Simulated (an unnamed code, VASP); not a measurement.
**SiO2 in VASP and in the unnamed code**

```
CELL_PARAMETERS angstrom
4.36179 0.00000 0.00000
0.00000 4.36179 0.00000
0.00000 0.00000 2.41512
ATOMIC_POSITIONS crystal
Si 0.50000 0.50000 0.50000
Si 0.00000 0.00000 0.00000
O 0.69443 0.69443 0.00000
O 0.19443 0.80557 0.50000
O 0.30557 0.30557 0.00000
O 0.80557 0.19443 0.50000
```

Alike in both runs: task single point; functional LDA; k mesh 6 × 6 × 10; occupations gaussian, width 0.05 eV; no spin polarisation.

```csv
,VASP,unnamed code
version,VASP 6.6.1,unnamed code
potentials or method,"VASP PAW LDA potentials, release 64 (Si, O_h)","scalar-relativistic, plane waves, PAW"
plane-wave cutoff (eV),1340,520
valence electrons in the cell,32,32
```

VASP gave:

- gap on the k mesh at the Fermi level (eV): 5.89
- least direct gap on the mesh (eV): 5.89
- pressure (GPa): 12.0
- traceless stress, the component that is largest in VASP (GPa): 56.48
- rms of the force components (eV/Å): 0.411

**Question.** Estimate the unnamed code's values.

**Answer.** gap on the k mesh at the Fermi level (eV): 5.88; least direct gap on the mesh (eV): 5.88; pressure (GPa): 11.5; traceless stress, the component that is largest in VASP (GPa): 56.05; rms of the force components (eV/Å): 0.433.

The unnamed code warns that its potentials were made for another functional, while VASP's fit it. LDA's correlation is that of Perdew and Zunger in VASP and of Perdew and Wang (1992) in the unnamed code. Atom by atom the forces differ by 0.023 eV/Å (rms over components).

Time and hardware:

|  | VASP | unnamed code |
| --- | --- | --- |
| wall time | not given | 5.3 s |
| run on | 1 core | 2 threads |
| processor | Intel Xeon Platinum 8488C (Sapphire Rapids) | Arm Neoverse N1 |
| launch command | `mpirun -np 1 vasp_std > vasp.out` | `dft run input.yaml --threads 2 --pin off --max-ram 4096MiB --backend cpu --events-out ev --progress --plain --runs-dir out` |

Each run was timed once on a host shared with other jobs, which can slow it. A time includes anything else that the run computed. The unnamed code was a development build.
